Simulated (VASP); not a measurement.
# Na (Im-3m) in VASP: further runs

Na is run at these levels: PBE; tasks: single point, relaxation of cell and atoms.

Everything below comes from runs of VASP 6.6.1. Logs are shortened: lines on timing, memory, paths and dates and some standing lists are left out, and cuts for length are marked.

## 1. The cell of the first run

The structure is cubic, space group Im-3m (No. 229). Conventional cell: a = 4.197 Å, b = 4.197 Å, c = 4.197 Å, α = 90.00°, β = 90.00°, γ = 90.00°. Within 4.8 Å of Na (site symmetry m-3m) lie 14 Na at 3.63 to 4.20 Å.

## 2. Single point, PBE

File INCAR:

```
SYSTEM = Na
PREC = Accurate ; ENCUT = 500
EDIFF = 1E-6 ; ISMEAR = 0
SIGMA = 0.1 ; LREAL = .False.
LASPH = .True. ; NELM = 120
ALGO = Normal ; ISIF = 2
LWAVE = .False. ; LCHARG = .True.
GGA = PE ; LELF = .True.
LVHAR = .True. ; NBANDS = 10
GGA_COMPAT = .False.
```

File KPOINTS:

```
Automatic mesh
0
Gamma
  14 14 14
  0 0 0
```

File POSCAR:

```
Na
1.0
   -2.0982906964      2.0982906964      2.0982906964
    2.0982906964     -2.0982906964      2.0982906964
    2.0982906964      2.0982906964     -2.0982906964
Na
1
Direct
    0.0000000000      0.0000000000      0.0000000000
```

Potentials or basis: VASP PAW PBE potentials, release 64 (Na_pv).

The run is started by

```bash
cat potpaw_PBE.64/Na_pv/POTCAR > POTCAR
mpirun -np 1 vasp_std > vasp.out
```

OUTCAR:

```text
SYSTEM = Na
   PREC = Accurate
   ENCUT = 500
   EDIFF = 1E-6
   ISMEAR = 0
   LREAL = .False.
   LASPH = .True.
   NELM = 120
   ISIF = 2
   GGA = PE

 ion  position               nearest neighbor table
   1  0.000  0.000  0.000-

  LATTYP: Found a body centered cubic cell.
 ALAT       =     4.1965813928

  Lattice vectors:

 A1 = (  -2.0982906964,   2.0982906964,   2.0982906964)
 A2 = (   2.0982906964,  -2.0982906964,   2.0982906964)
 A3 = (   2.0982906964,   2.0982906964,  -2.0982906964)

Analysis of symmetry for initial positions (statically):
=====================================================================
 Subroutine PRICEL returns:
 Original cell was already a primitive cell.

 Routine SETGRP: Setting up the symmetry group for a
 body centered cubic supercell.

 Subroutine GETGRP returns: Found 48 space group operations
 (whereof 48 operations were pure point group operations)
 out of a pool of 48 trial point group operations.

The static configuration has the point symmetry O_h .

Analysis of symmetry for dynamics (positions and initial velocities):
=====================================================================
 Subroutine PRICEL returns:
 Original cell was already a primitive cell.

 Routine SETGRP: Setting up the symmetry group for a
 body centered cubic supercell.

 Subroutine GETGRP returns: Found 48 space group operations
 (whereof 48 operations were pure point group operations)
 out of a pool of 48 trial point group operations.

The dynamic configuration has the point symmetry O_h .

 Subroutine INISYM returns: Found 48 space group operations
 (whereof 48 operations are pure point group operations),
 and found     1 'primitive' translations

----------------------------------------------------------------------------------------

                                     Primitive cell

  volume of cell :      36.9536

  direct lattice vectors                    reciprocal lattice vectors
    -2.098290696  2.098290696  2.098290696     0.000000000  0.238289195  0.238289195
     2.098290696 -2.098290696  2.098290696     0.238289195  0.000000000  0.238289195
     2.098290696  2.098290696 -2.098290696     0.238289195  0.238289195  0.000000000

  length of vectors
     3.634346095  3.634346095  3.634346095     0.336991811  0.336991811  0.336991811

  position of ions in fractional coordinates (direct lattice)
     0.000000000  0.000000000  0.000000000

  ion indices of the primitive-cell ions
   primitive index   ion index
                 1           1

----------------------------------------------------------------------------------------

 KPOINTS: Automatic mesh

Automatic generation of k-mesh.
 Grid dimensions read from file:
 generate k-points for:   14   14   14

 Generating k-lattice:

  Cartesian coordinates                     Fractional coordinates (reciprocal lattice)
     0.000000000  0.017020657  0.017020657     0.071428571  0.000000000  0.000000000
     0.017020657  0.000000000  0.017020657     0.000000000  0.071428571  0.000000000
     0.017020657  0.017020657  0.000000000     0.000000000  0.000000000  0.071428571

  Length of vectors
     0.024070844  0.024070844  0.024070844

  Shift w.r.t. Gamma in fractional coordinates (k-lattice)
     0.000000000  0.000000000  0.000000000

 Subroutine IBZKPT returns following result:
 ===========================================

 Found    104 irreducible k-points:

 Following reciprocal coordinates:
            Coordinates               Weight
  0.000000  0.000000  0.000000      1.000000
  0.071429  0.000000  0.000000     12.000000
  0.142857  0.000000  0.000000     12.000000
  0.214286  0.000000  0.000000     12.000000
  0.285714  0.000000  0.000000     12.000000
  0.357143  0.000000  0.000000     12.000000
[... 16 lines left out ...]
  0.285714  0.285714  0.000000     24.000000
  0.357143  0.285714  0.000000     24.000000
 [... further k-points ...]
   k-points           NKPTS =    104   k-points in BZ     NKDIM =    104   number of bands    NBANDS=     10
   number of dos      NEDOS =    301   number of ions     NIONS =      1
   total plane-waves  NPLWV =  21952
   dimension x,y,z NGX =    28 NGY =   28 NGZ =   28
   dimension x,y,z NGXF=    56 NGYF=   56 NGZF=   56
   ions per type =               1
   NGX,Y,Z   is equivalent  to a cutoff of  12.81, 12.81, 12.81 a.u.
   NGXF,Y,Z  is equivalent  to a cutoff of  25.62, 25.62, 25.62 a.u.
 SYSTEM =  Na
   PREC   = accura    normal or accurate (medium, high low for compatibility)
   ISTART =      0    job   : 0-new  1-cont  2-samecut
   ICHARG =      2    charge: 1-file 2-atom 10-const
   ISPIN  =      1    spin polarized calculation?
   LNONCOLLINEAR =      F non collinear calculations
   LSORBIT =      F    spin-orbit coupling
   LASPH  =      T    aspherical Exc in radial PAW
   ENCUT  =  500.0 eV  36.75 Ry    6.06 a.u.   6.63  6.63  6.63*2*pi/ulx,y,z
   NELM   =    120;   NELMIN=  2; NELMDL= -5     # of ELM steps
   EDIFF  = 0.1E-05   stopping-criterion for ELM
   LREAL  =      F    real-space projection
   EDIFFG = 0.1E-04   stopping-criterion for IOM
   NSW    =      0    number of steps for IOM
   IBRION =     -1    ionic relax: 0-MD 1-quasi-New 2-CG
   NFREE  =      0    steps in history (QN), initial steepest desc. (CG)
   ISIF   =      2    stress and relaxation
   ISYM   =      2    0-nonsym 1-usesym 2-fastsym
   POTIM  = 0.5000    time-step for ionic-motion
   TEBEG  =    0.0;   TEEND  =   0.0 temperature during run
   PSTRESS=    0.0 pullay stress
   NELECT =       7.0000    total number of electrons
   NUPDOWN=      -1.0000    fix difference up-down
   EMIN   =  10.00;   EMAX   =-10.00  energy-range for DOS
   EFERMI =   0.00;   METHOD = LEGACY
   ISMEAR =     0;   SIGMA  =   0.10  broadening in eV -4-tet -1-fermi 0-gaus
   EFERMI_NEDOS =   21; number of points for ismear=-14 and -15
   IALGO  =     38    algorithm
   IMIX   =      4    mixing-type and parameters
     AMIX     =   0.40;   BMIX     =  1.00
     AMIX_MAG =   1.60;   BMIX_MAG =  1.00
  volume/ion in A,a.u.               =      36.95       249.38
  Fermi-wavevector in a.u.,A,eV,Ry     =   0.940203  1.776727 12.027313  0.883983
  Thomas-Fermi vector in A             =   2.067592
   LORBIT       =      0    0 simple, 1 ext, 2 COOP (PROOUT), +10 PAW based schemes
   GGA     = PE    functional components
   LHFCALC =     F    Hartree Fock is set to
   AEXX    =    0.0000 exact exchange contribution
   IVDW    =     0    specifies the selected vdW correction
   LEPSILON=     F    determine dielectric tensor
   LRPA    =     F    only Hartree local field effects (RPA)
 non-spin polarized calculation
 Gauss-broadening in eV      SIGMA  =   0.10
  energy-cutoff  :      500.00
  volume of cell :       36.95
 maximum number of plane-waves:       962
   NGX = 13   NGY = 13   NGZ = 13

 number of electron       7.0000004 magnetization

 Free energy of the ion-electron system (eV)
  ---------------------------------------------------
  ext. energy  EPLUGINS =         0.00000000
  ---------------------------------------------------
  free energy    TOTEN  =        -1.31210642 eV

  energy without entropy =       -1.30907845  energy(sigma->0) =       -1.31059243

 E-fermi :   0.3139     XC(G=0):  -6.5107

 val. band max:        0.2868202186   @ k =  -0.3571   0.4286   0.1429
 cond. band min:       0.3678245436   @ k =   0.3571   0.0714   0.0714
 fundamental gap:      0.0810043250
 Fermi energy:         0.3139242901

 k-point     1 :       0.0000    0.0000    0.0000
  band No.  band energies     occupation
      1     -24.5610      2.00000
      2     -24.5610      2.00000
      3     -24.5610      2.00000
      4      -2.9469      2.00000
      5      12.0908      0.00000
      6      12.0908      0.00000
      7      12.0908      0.00000
      8      13.0934      0.00000
      9      13.0934      0.00000
     10      13.6513      0.00000

 k-point     2 :       0.0714    0.0000    0.0000
  band No.  band energies     occupation
      1     -24.5628      2.00000
      2     -24.5616      2.00000
      3     -24.5610      2.00000
      4      -2.8567      2.00000
      5      10.8979      0.00000
      6      11.5112      0.00000
      7      11.7398      0.00000
      8      12.3648      0.00000
      9      12.5720      0.00000
     10      13.9719      0.00000

 k-point     3 :       0.1429    0.0000    0.0000
  band No.  band energies     occupation
      1     -24.5678      2.00000
      2     -24.5633      2.00000
      3     -24.5610      2.00000
      4      -2.5872      2.00000
      5       9.0237      0.00000
      6      10.6598      0.00000
      7      11.1284      0.00000
      8      11.5339      0.00000
      9      12.2748      0.00000
     10      14.0697      0.00000

 k-point     4 :       0.2143    0.0000    0.0000
  band No.  band energies     occupation
      1     -24.5751      2.00000
      2     -24.5657      2.00000
      3     -24.5610      2.00000
      4      -2.1411      2.00000
      5       7.2203      0.00000
      6       9.9149      0.00000
      7      10.5627      0.00000
      8      10.8437      0.00000
      9      11.8490      0.00000
     10      14.4085      0.00000
[... 222 lines left out ...]
 k-point    22 :       0.3571    0.2143    0.0000
  band No.  band energies     occupation
      1     -24.5918      2.00000
      2     -24.5782      2.00000
      3     -24.5647      2.00000
      4       1.2675      0.00000
      5       2.5239      0.00000
      6       4.9321      0.00000
      7       8.5215      0.00000
      8      11.7563      0.00000
      9      13.9725      0.00000
     10      14.8060      0.00000

 k-point    23 :       0.2857    0.2857    0.0000
  band No.  band energies     occupation
      1     -24.5898      2.00000
      2     -24.5802      2.00000
      3     -24.5652      2.00000
      4       1.1974      0.00000
      5       3.2597      0.00000
      6       4.0366      0.00000
      7       8.4382      0.00000
      8      12.4372      0.00000
      9      13.2261      0.00000
     10      15.1645      0.00000

 k-point    24 :       0.3571    0.2857    0.0000
  band No.  band energies     occupation
      1     -24.5884      2.00000
      2     -24.5829      2.00000
      3     -24.5654      2.00000
      4       2.0544      0.00000
      5       2.4667      0.00000
      6       3.7404      0.00000
      7       8.3566      0.00000
      8      12.6069      0.00000
      9      13.5051      0.00000
     10      14.5954      0.00000

 [... further k-points ...]

------------------------ aborting loop because EDIFF is reached ----------------------------------------

  FORCE on cell =-STRESS in cart. coord.  units (eV):
  Direction    XX          YY          ZZ          XY          YZ          ZX
  --------------------------------------------------------------------------------------
  -------------------------------------------------------------------------------------
  Total       -0.0090403     -0.0090403     -0.0090403     -0.0000000     -0.0000000      0.0000000
  in kB       -0.3919572     -0.3919572     -0.3919572     -0.0000000     -0.0000000      0.0000000
  external PRESSURE =      -0.3919572 kB  Pullay stress =       0.0000000 kB

 VOLUME and BASIS-vectors are now :
 -----------------------------------------------------------------------------
  energy-cutoff  :      500.00
  volume of cell :       36.95
      direct lattice vectors                 reciprocal lattice vectors
    -2.098290696  2.098290696  2.098290696     0.000000000  0.238289195  0.238289195
     2.098290696 -2.098290696  2.098290696     0.238289195  0.000000000  0.238289195
     2.098290696  2.098290696 -2.098290696     0.238289195  0.238289195  0.000000000

 POSITION                                       TOTAL-FORCE (eV/Angst)
 -----------------------------------------------------------------------------------
      0.00000      0.00000      0.00000         0.000000      0.000000      0.000000
 -----------------------------------------------------------------------------------
    total drift:                               -0.000000     -0.000000     -0.000000

  FREE ENERGIE OF THE ION-ELECTRON SYSTEM (eV)
  ---------------------------------------------------
  free  energy   TOTEN  =        -1.3121064191 eV

  energy  without entropy=       -1.3090784475  energy(sigma->0) =       -1.31059243
```

It took 34 s on 1 thread of AMD EPYC 7R13, shared host; peak memory 0.17 GiB.

What came out:

```yaml
Free_energy: -1.3121 eV
Pressure: 0.0 GPa
Band_gap_on_the_k_mesh: zero (an odd number of electrons rules out a gap without spin polarisation)
```

Levels at points of the mesh, in eV from the Fermi level:
```csv
k point,band 1,band 2,band 3,band 4,band 5,band 6,band 7
"(0.00, 0.00, 0.00)",-24.87,-24.87,-24.87,-3.26,11.78,11.78,11.78
"(0.50, 0.00, 0.00)",-24.91,-24.89,-24.87,0.78,1.25,8.24,9.20
"(0.50, 0.50, 0.50)",-24.90,-24.90,-24.90,4.55,4.55,4.93,4.93
```

## 3. Relaxation of cell and atoms, PBE

This run uses another cell than the first one, of 37.26 Å³/atom.

File INCAR:

```
SYSTEM = Na
PREC = Accurate
ENCUT = 500
EDIFF = 1E-7
ISMEAR = 0
SIGMA = 0.1
LREAL = .FALSE.
LASPH = .TRUE.
NELM = 120
ALGO = Normal
ISIF = 3
LWAVE = .FALSE.
LCHARG = .FALSE.
GGA = PE
IBRION = 2
NSW = 100
EDIFFG = -0.002
GGA_COMPAT = .FALSE.
NELMIN = 4
```

File KPOINTS:

```
regular mesh
0
G
  14 14 14
  0 0 0
```

File POSCAR:

```
Na
1.0
   -2.1040268000      2.1040268000      2.1040268000
    2.1040268000     -2.1040268000      2.1040268000
    2.1040268000      2.1040268000     -2.1040268000
Na
1
Direct
    0.0000000000      0.0000000000      0.0000000000
```

Potentials or basis: VASP PAW PBE potentials, release 64 (Na_pv).

The run is started by

```bash
cat potpaw_PBE.64/Na_pv/POTCAR > POTCAR
mpirun -np 1 vasp_std > vasp.out
```

Wall time 1.8 min (1 thread of AMD EPYC 7R13, shared host); peak memory 0.16 GiB.

It converged, with:

| Property | Result |
| --- | --- |
| Free energy | -1.3122 eV |
| Relaxed volume | 36.90 Å³/atom |
| Relaxed cell | a = 3.633 Å, b = 3.633 Å, c = 3.633 Å, α = 109.47°, β = 109.47°, γ = 109.47° |
| Space group after relaxing (to 0.1 Å) | Im-3m (No. 229) |
| Energy gained by relaxing | 0.1 meV/atom |
| Ionic steps | 8 |
| Pressure after relaxing | 0.0 GPa |
| Band gap on the k mesh | zero (an odd number of electrons rules out a gap without spin polarisation) |

Final structure:
```cif
data_structure
_symmetry_space_group_name_H-M 'P 1'
_symmetry_Int_Tables_number 1
_cell_length_a 3.6327
_cell_length_b 3.6327
_cell_length_c 3.6327
_cell_angle_alpha 109.471
_cell_angle_beta 109.471
_cell_angle_gamma 109.471
_cell_volume 36.90
loop_
_atom_site_label
_atom_site_type_symbol
_atom_site_fract_x
_atom_site_fract_y
_atom_site_fract_z
_atom_site_occupancy
Na1 Na 0.00000 0.00000 0.00000 1
```

Levels at points of the mesh, in eV from the Fermi level:
```
           k point  band 1  band 2  band 3  band 4  band 5  band 6  band 7
(0.00, 0.00, 0.00)  -24.87  -24.87  -24.87   -3.26   11.79   11.79   11.79
(0.50, 0.00, 0.00)  -24.91  -24.89  -24.87    0.78    1.25    8.25    9.21
(0.50, 0.50, 0.50)  -24.90  -24.90  -24.90    4.55    4.55    4.94    4.94
```

The gap in the log of VASP goes by the Fermi energy; the results here count the filled bands.